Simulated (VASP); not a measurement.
# Ga23N24 (a cell with a defect) in VASP: electric field gradients with PBE

Aim: the electric field gradients of Ga23N24 (a cell with a defect) with PBE.

All numbers are computed with VASP 6.6.1; they aren't measurements. Logs are shortened: lines on timing, memory, paths and dates and some standing lists are left out, and cuts for length are marked.

**1. The cell of the first run**

The cell holds a defect, 47 atoms: a = 6.360 Å, b = 9.540 Å, c = 10.332 Å, α = 90.00°, β = 90.00°, γ = 120.00°.

**2. Electric field gradients, PBE (atoms taken out)**

Input file INCAR:

```
PREC = Accurate ; ENCUT = 520
EDIFF = 1E-8 ; ISMEAR = -1
SIGMA = 0.01 ; LREAL = Auto
LASPH = T ; NELM = 100
ALGO = Normal ; ISIF = 2
LWAVE = F ; LCHARG = F
GGA = PE ; LEFG = T
NELECT = 422.0 ; NBANDS = 238
LUSENCCL = F
```

Input file KPOINTS:

```
regular mesh
0
Gamma
  4 3 2
```

Input file POSCAR:

```
Ga23N24
1.0
    6.3600000000      0.0000000000      0.0000000000
   -4.7700000000      8.2618823520      0.0000000000
    0.0000000000      0.0000000000     10.3320000000
Ga N
23 24
Direct
    0.1666666666      0.2222222222      0.5000000000
    0.1666666666      0.5555555556      0.0000000000
    0.1666666666      0.5555555556      0.5000000000
    0.1666666666      0.8888888889      0.0000000000
    0.1666666666      0.8888888889      0.5000000000
    0.6666666666      0.2222222222      0.0000000000
    0.6666666666      0.2222222222      0.5000000000
    0.6666666666      0.5555555556      0.0000000000
    0.6666666666      0.5555555556      0.5000000000
    0.6666666666      0.8888888889      0.0000000000
    0.6666666666      0.8888888889      0.5000000000
    0.3333333334      0.1111111111      0.2500000000
    0.3333333334      0.1111111111      0.7500000000
    0.3333333334      0.4444444444      0.2500000000
    0.3333333334      0.4444444444      0.7500000000
    0.3333333334      0.7777777778      0.2500000000
    0.3333333334      0.7777777778      0.7500000000
    0.8333333334      0.1111111111      0.2500000000
    0.8333333334      0.1111111111      0.7500000000
    0.8333333334      0.4444444444      0.2500000000
    0.8333333334      0.4444444444      0.7500000000
    0.8333333334      0.7777777778      0.2500000000
    0.8333333334      0.7777777778      0.7500000000
    0.1666666666      0.2222222222      0.1875000000
    0.1666666666      0.2222222222      0.6875000000
    0.1666666666      0.5555555556      0.1875000000
    0.1666666666      0.5555555556      0.6875000000
    0.1666666666      0.8888888889      0.1875000000
    0.1666666666      0.8888888889      0.6875000000
    0.6666666666      0.2222222222      0.1875000000
    0.6666666666      0.2222222222      0.6875000000
    0.6666666666      0.5555555556      0.1875000000
    0.6666666666      0.5555555556      0.6875000000
    0.6666666666      0.8888888889      0.1875000000
    0.6666666666      0.8888888889      0.6875000000
    0.3333333334      0.1111111111      0.4375000000
    0.3333333334      0.1111111111      0.9375000000
    0.3333333334      0.4444444444      0.4375000000
    0.3333333334      0.4444444444      0.9375000000
    0.3333333334      0.7777777778      0.4375000000
    0.3333333334      0.7777777778      0.9375000000
    0.8333333334      0.1111111111      0.4375000000
    0.8333333334      0.1111111111      0.9375000000
    0.8333333334      0.4444444444      0.4375000000
    0.8333333334      0.4444444444      0.9375000000
    0.8333333334      0.7777777778      0.4375000000
    0.8333333334      0.7777777778      0.9375000000
```

Potentials or basis: VASP PAW PBE potentials, release 64 (Ga_d, N).

Run with:

```sh
cat potpaw_PBE.64/Ga_d/POTCAR potpaw_PBE.64/N/POTCAR > POTCAR
mpirun -np 1 vasp_std > vasp.out
```

OUTCAR:

```text
PREC = Accurate
   ENCUT = 520
   EDIFF = 1E-8
   ISMEAR = -1
   LREAL = Auto
   LASPH = T
   NELM = 100
   ISIF = 2
   GGA = PE
   NELECT = 422.0

 ion  position               nearest neighbor table
   1  0.167  0.222  0.500-  25 1.94  42 1.95  38 1.95  36 1.95
   2  0.167  0.556  0.000-  26 1.94  45 1.95  41 1.95  39 1.95
   3  0.167  0.556  0.500-  27 1.94  44 1.95  40 1.95  38 1.95
   4  0.167  0.889  0.000-  28 1.94  47 1.95  37 1.95  41 1.95
   5  0.167  0.889  0.500-  29 1.94  46 1.95  36 1.95  40 1.95
   6  0.667  0.222  0.000-  30 1.94  37 1.95  45 1.95  43 1.95
[... 27 lines left out ...]
  34  0.667  0.889  0.188-  10 1.94  16 1.95  18 1.95  22 1.95
  35  0.667  0.889  0.688-  11 1.94  17 1.95  19 1.95  23 1.95
  36  0.333  0.111  0.438-  12 1.94   7 1.95   5 1.95   1 1.95
  37  0.333  0.111  0.938-  13 1.94   6 1.95   4 1.95
  38  0.333  0.444  0.438-  14 1.94   9 1.95   1 1.95   3 1.95
  39  0.333  0.444  0.938-  15 1.94   8 1.95   2 1.95
  40  0.333  0.778  0.438-  16 1.94  11 1.95   3 1.95   5 1.95
  41  0.333  0.778  0.938-  17 1.94  10 1.95   2 1.95   4 1.95
  42  0.833  0.111  0.438-  18 1.94   1 1.95  11 1.95   7 1.95
  43  0.833  0.111  0.938-  19 1.94  10 1.95   6 1.95
  44  0.833  0.444  0.438-  20 1.94   3 1.95   7 1.95   9 1.95
  45  0.833  0.444  0.938-  21 1.94   2 1.95   6 1.95   8 1.95
  46  0.833  0.778  0.438-  22 1.94   5 1.95   9 1.95  11 1.95
  47  0.833  0.778  0.938-  23 1.94   4 1.95   8 1.95  10 1.95

  LATTYP: Found a simple monoclinic cell.
 ALAT       =     6.3600000000
 B/A-ratio  =     1.6245283019
 C/A-ratio  =     1.3228756555
 COS(beta)  =    -0.1889822365

  Lattice vectors:

 A1 = (   6.3600000000,   0.0000000000,   0.0000000000)
 A2 = (   0.0000000000,   0.0000000000,  10.3320000000)
 A3 = (  -1.5900000000,  -8.2618823520,   0.0000000000)

Analysis of symmetry for initial positions (statically):
=====================================================================
 Subroutine PRICEL returns:
 Original cell was already a primitive cell.

 Routine SETGRP: Setting up the symmetry group for a
 simple monoclinic supercell.

 Subroutine GETGRP returns: Found  1 space group operations
 (whereof  1 operations were pure point group operations)
 out of a pool of  4 trial point group operations.

The static configuration has the point symmetry C_1 .

Analysis of symmetry for dynamics (positions and initial velocities):
=====================================================================
 Subroutine PRICEL returns:
 Original cell was already a primitive cell.

 Routine SETGRP: Setting up the symmetry group for a
 simple monoclinic supercell.

 Subroutine GETGRP returns: Found  1 space group operations
 (whereof  1 operations were pure point group operations)
 out of a pool of  4 trial point group operations.

The dynamic configuration has the point symmetry C_1 .

 Subroutine INISYM returns: Found  1 space group operations
 (whereof  1 operations are pure point group operations),
 and found     1 'primitive' translations

----------------------------------------------------------------------------------------

                                     Primitive cell

  volume of cell :     542.9008

  direct lattice vectors                    reciprocal lattice vectors
     6.360000000  0.000000000  0.000000000     0.157232704  0.090778344 -0.000000000
    -4.770000000  8.261882352  0.000000000     0.000000000  0.121037792  0.000000000
     0.000000000  0.000000000 10.332000000     0.000000000 -0.000000000  0.096786682

  length of vectors
     6.360000000  9.540000000 10.332000000     0.181556688  0.121037792  0.096786682

  position of ions in fractional coordinates (direct lattice)
     0.166666667  0.222222222  0.500000000
     0.166666667  0.555555556  0.000000000
     0.166666667  0.555555556  0.500000000
     0.166666667  0.888888889  0.000000000
     0.166666667  0.888888889  0.500000000
     0.666666667  0.222222222  0.000000000
[... 39 lines left out ...]
     0.833333333  0.777777778  0.437500000
     0.833333333  0.777777778  0.937500000

  ion indices of the primitive-cell ions
   primitive index   ion index
                 1           1
                 2           2
[... 112 lines left out ...]
   ISIF   =      2    stress and relaxation
   ISYM   =      2    0-nonsym 1-usesym 2-fastsym
   POTIM  = 0.5000    time-step for ionic-motion
   TEBEG  =    0.0;   TEEND  =   0.0 temperature during run
   PSTRESS=    0.0 pullay stress
   NELECT =     422.0000    total number of electrons
   NUPDOWN=      -1.0000    fix difference up-down
   EMIN   =  10.00;   EMAX   =-10.00  energy-range for DOS
   EFERMI =   0.00;   METHOD = LEGACY
   ISMEAR =    -1;   SIGMA  =   0.01  broadening in eV -4-tet -1-fermi 0-gaus
   EFERMI_NEDOS =   21; number of points for ismear=-14 and -15
   IALGO  =     38    algorithm
   IMIX   =      4    mixing-type and parameters
     AMIX     =   0.40;   BMIX     =  1.00
     AMIX_MAG =   1.60;   BMIX_MAG =  1.00
  volume/ion in A,a.u.               =      11.55        77.95
  Fermi-wavevector in a.u.,A,eV,Ry     =   1.505239  2.844489 30.827326  2.265745
  Thomas-Fermi vector in A             =   2.616114
   LORBIT       =      0    0 simple, 1 ext, 2 COOP (PROOUT), +10 PAW based schemes
   GGA     = PE    functional components
   LHFCALC =     F    Hartree Fock is set to
   AEXX    =    0.0000 exact exchange contribution
   IVDW    =     0    specifies the selected vdW correction
   LEPSILON=     F    determine dielectric tensor
   LRPA    =     F    only Hartree local field effects (RPA)
 non-spin polarized calculation
  energy-cutoff  :      520.00
  volume of cell :      542.90
 maximum number of plane-waves:     14655
   NGX = 23   NGY = 35   NGZ = 39

 number of electron     422.0000025 magnetization

 Free energy of the ion-electron system (eV)
  ---------------------------------------------------
  ext. energy  EPLUGINS =         0.00000000
  ---------------------------------------------------
  free energy    TOTEN  =      -263.08960529 eV

  energy without entropy =     -263.08755251  energy(sigma->0) =     -263.08857890

 E-fermi :   7.2598     XC(G=0): -11.6323

 val. band max:        7.2526714287   @ k =   0.0000   0.0000   0.0000
 cond. band min:       7.8738329209   @ k =   0.0000   0.3333   0.0000
 fundamental gap:      0.6211614921
 Fermi energy:         7.2598053918

 k-point     1 :       0.0000    0.0000    0.0000
  band No.  band energies     occupation
      1     -11.3592      2.00000
      2     -10.7766      2.00000
      3     -10.7433      2.00000
      4     -10.6863      2.00000
      5     -10.6206      2.00000
      6     -10.5641      2.00000
[... 3153 lines left out ...]
    222      10.2692      0.00000
    223      10.4135      0.00000
 [bands above 223 left out]

------------------------ aborting loop because EDIFF is reached ----------------------------------------

  FORCE on cell =-STRESS in cart. coord.  units (eV):
  Direction    XX          YY          ZZ          XY          YZ          ZX
  --------------------------------------------------------------------------------------
  -------------------------------------------------------------------------------------
  Total       51.3511892     51.3708563     57.7380122     -0.0087078      0.2075461     -0.0199019
  in kB      151.5446359    151.6026762    170.3930554     -0.0256980      0.6124978     -0.0587332
  external PRESSURE =     157.8467892 kB  Pullay stress =       0.0000000 kB

 VOLUME and BASIS-vectors are now :
 -----------------------------------------------------------------------------
  energy-cutoff  :      520.00
  volume of cell :      542.90
      direct lattice vectors                 reciprocal lattice vectors
     6.360000000  0.000000000  0.000000000     0.157232704  0.090778344 -0.000000000
    -4.770000000  8.261882352  0.000000000     0.000000000  0.121037792  0.000000000
     0.000000000  0.000000000 10.332000000     0.000000000 -0.000000000  0.096786682

 POSITION                                       TOTAL-FORCE (eV/Angst)
 -----------------------------------------------------------------------------------
     -0.00000      1.83597      5.16600         0.000715     -0.052459     -0.223710
     -1.59000      4.58993      0.00000         1.360103     -1.056456     -1.024841
     -1.59000      4.58993      5.16600         0.087963     -0.093427      0.099566
     -3.18000      7.34390      0.00000        -0.111206      2.019568     -1.045947
     -3.18000      7.34390      5.16600         0.021586      0.208999      0.094448
      3.18000      1.83597      0.00000        -0.032855     -1.366912     -1.212449
[... 39 lines left out ...]
      1.59000      6.42591      4.52025         0.007455     -0.024678      0.150478
      1.59000      6.42591      9.68625         0.334548     -0.081266      0.092963
 -----------------------------------------------------------------------------------
    total drift:                                0.000001     -0.000039     -0.004346

  FREE ENERGIE OF THE ION-ELECTRON SYSTEM (eV)
  ---------------------------------------------------
  free  energy   TOTEN  =      -263.0896052887 eV

  energy  without entropy=     -263.0875525092  energy(sigma->0) =     -263.08857890

 Electric field gradients (V/A^2)
---------------------------------------------------------------------
 ion       V_xx      V_yy      V_zz      V_xy      V_xz      V_yz
---------------------------------------------------------------------
   1       7.386     8.585   -15.971     0.019     0.036    -1.068
   2     -20.386     0.841    19.545    11.318    13.720    -1.382
   3       0.790     7.844    -8.634     1.985     2.056    -1.433
   4       6.788   -25.124    18.336    -3.821     5.176    16.345
   5       8.999    -0.175    -8.824    -1.083     0.218     3.802
   6     -23.983     2.367    21.617    -0.107    -0.430   -20.496
[... 39 lines left out ...]
  46       1.818     0.977    -2.796    -0.195     0.097     0.085
  47      -1.097   -12.339    13.436    -3.982     0.201    -1.234
---------------------------------------------------------------------

 Electric field gradients after diagonalization (V/A^2)
 (convention: |V_zz| > |V_xx| > |V_yy|)
----------------------------------------------------------------------
 ion       V_xx      V_yy      V_zz     asymmetry (V_yy - V_xx)/ V_zz
----------------------------------------------------------------------
   1       8.632     7.386   -16.018       0.078
   2      24.006     4.884   -28.890       0.662
   3       8.410     0.847    -9.257       0.817
   4      24.588     6.730   -31.318       0.570
   5       9.128     1.147   -10.276       0.777
   6     -23.993   -10.644    34.637       0.385
[... 39 lines left out ...]
  46       1.862     0.937    -2.800       0.330
  47      13.506     0.147   -13.653       0.978
----------------------------------------------------------------------

           NMR quadrupolar parameters

 Cq : quadrupolar parameter    Cq=e*Q*V_zz/h
 eta: asymmetry parameters     (V_yy - V_xx)/ V_zz
 Q  : nuclear electric quadrupole moment in mb (millibarn)
----------------------------------------------------------------------
 ion       Cq(MHz)       eta       Q (mb)
----------------------------------------------------------------------
   1      -0.039       0.078       1.000
   2      -0.070       0.662       1.000
   3      -0.022       0.817       1.000
   4      -0.076       0.570       1.000
   5      -0.025       0.777       1.000
   6       0.084       0.385       1.000
[... 39 lines left out ...]
  46      -0.007       0.330       1.000
  47      -0.033       0.978       1.000
----------------------------------------------------------------------
```

Wall time 4.5 min (1 × NVIDIA H100 80GB with 1 thread of Intel Xeon 8481C, shared host); peak memory 2.1 GiB.

Results:

```yaml
Free_energy: -263.0896 eV
Largest_force: 2.372 eV/Å
Largest_electric_field_gradient_by_atom: Ga -16.0, -28.9, -9.3, -31.3, -10.3, +34.6, -11.9, -30.3, -9.1, -33.1, -31.7, -41.1, -33.6, -40.5, +10.1, -13.1, -31.8, -40.9, -9.6, -14.3, +8.8, -12.5 (each value once); N -35.8, +1.6, +4.4, -4.6, +5.2, -5.6, +9.9, +5.5, +4.2, -4.7, +5.1, -5.4, -8.9, -46.3, -8.1, -43.2, -2.9, -15.9, -46.7, -3.5, +13.5, -2.8, -13.7 (each value once) V/Å²
```

Forces on the atoms (eV/Å):
```
Ga   0.001 -0.052 -0.224
Ga   1.360 -1.056 -1.025
Ga   0.088 -0.093  0.100
Ga  -0.111  2.020 -1.046
Ga   0.022  0.209  0.094
Ga  -0.033 -1.367 -1.212
Ga  -0.001 -0.180  0.176
Ga  -1.368 -1.136 -1.009
Ga  -0.088 -0.092  0.102
Ga   0.114  1.853 -1.026
Ga  -0.022  0.205  0.097
Ga  -1.345  1.056 -1.493
Ga  -0.133  0.255  2.355
Ga  -0.018 -1.823 -1.433
Ga   0.000 -0.384  2.209
Ga  -0.038 -0.042 -0.642
Ga   0.069  0.116  0.668
Ga   1.345  1.074 -1.480
Ga   0.134  0.255  2.323
Ga   0.018 -0.351 -0.646
Ga   0.002 -0.274  0.558
Ga   0.038  0.087 -0.616
Ga  -0.070  0.032  0.543
N    0.000  0.005  1.670
N   -0.004  0.036 -1.051
N   -0.286  0.414  0.736
N   -0.298  0.178 -0.604
N    0.165 -0.511  0.748
N   -0.059 -0.419 -0.613
N    0.002  0.143  0.960
N    0.004  0.431 -0.892
N    0.287  0.468  0.712
N    0.299  0.180 -0.589
N   -0.165 -0.560  0.731
N    0.059 -0.423 -0.606
N    0.338 -0.314  0.672
N    0.669 -0.750 -0.472
N    0.004  0.544  0.663
N    0.029  1.403 -0.392
N   -0.008 -0.033  0.174
N   -0.343 -0.553  0.124
N   -0.339 -0.319  0.668
N   -0.644 -0.833 -0.462
N   -0.004  0.146  0.146
N   -0.013  0.563  0.062
N    0.007 -0.025  0.150
N    0.335 -0.081  0.093
```

Electric field gradients, principal values (V/Å²):
```tsv
atom	least	middle	greatest (by size)
1 Ga	7.386	8.632	-16.018
2 Ga	4.884	24.006	-28.890
3 Ga	0.847	8.410	-9.257
4 Ga	6.730	24.588	-31.318
5 Ga	1.147	9.128	-10.276
6 Ga	-10.644	-23.993	34.637
7 Ga	3.667	8.202	-11.869
8 Ga	7.586	22.717	-30.303
9 Ga	0.814	8.322	-9.135
10 Ga	9.651	23.428	-33.079
11 Ga	1.045	9.246	-10.290
12 Ga	12.085	19.597	-31.682
13 Ga	13.891	27.237	-41.128
14 Ga	15.623	17.929	-33.552
15 Ga	13.153	27.309	-40.462
16 Ga	-3.262	-6.795	10.056
17 Ga	5.577	7.556	-13.132
18 Ga	11.965	19.834	-31.798
19 Ga	13.746	27.105	-40.851
20 Ga	0.743	8.816	-9.559
21 Ga	4.563	9.706	-14.269
22 Ga	-3.688	-5.137	8.825
23 Ga	5.620	6.921	-12.541
24 N	15.836	19.989	-35.825
25 N	-0.394	-1.193	1.587
26 N	-1.290	-3.064	4.354
27 N	1.327	3.273	-4.601
28 N	-1.371	-3.849	5.221
29 N	2.109	3.461	-5.571
30 N	-3.085	-6.814	9.900
31 N	-2.635	-2.886	5.521
32 N	-1.321	-2.912	4.233
33 N	1.374	3.323	-4.698
34 N	-1.730	-3.367	5.097
35 N	2.177	3.223	-5.400
36 N	2.099	6.777	-8.876
37 N	16.994	29.344	-46.338
38 N	1.910	6.216	-8.126
39 N	15.987	27.173	-43.160
40 N	0.803	2.067	-2.870
41 N	0.481	15.429	-15.910
42 N	2.083	6.806	-8.889
43 N	17.968	28.756	-46.724
44 N	1.128	2.332	-3.460
45 N	-5.564	-7.982	13.546
46 N	0.937	1.862	-2.800
47 N	0.147	13.506	-13.653
```

Caveat: the cell carries a net charge on a neutralising background, which shifts energy and pressure; the cell differs from its parent crystal (atoms taken out); the cell is charged against a uniform background, so pressure and absolute levels hang on convention; without QUAD_EFG the Cq values of the log hold for a quadrupole moment of 1 mb, not for the nuclei.
